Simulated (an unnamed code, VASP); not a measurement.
**SnS2: VASP beside the unnamed code**

```
Sn S
1.0
     3.63900    0.00000    0.00000
    -1.81950    3.15147    0.00000
     0.00000    0.00000    5.86800
Sn S
1 2
Direct
  0.00000 0.00000 0.00000
  0.33333 0.66667 0.25000
  0.66667 0.33333 0.75000
```

Alike in both runs: task single point; functional PBEsol; k mesh 6 × 6 × 4; no spin polarisation.

```csv
,VASP,unnamed code
version,VASP 6.6.1,unnamed code
potentials or method,"VASP PAW PBE potentials, release 64 (Sn_d, S), cutoff 500 eV","plane waves, PAW"
occupations,"gaussian, width 0.01 eV",fixed
valence electrons in the cell,26,26
```

|  | VASP | unnamed code | unnamed code less VASP |
| --- | --- | --- | --- |
| pressure (GPa) | 1.1 | 1.2 | +0.06 |

VASP's potentials were made for PBE, not for PBEsol.
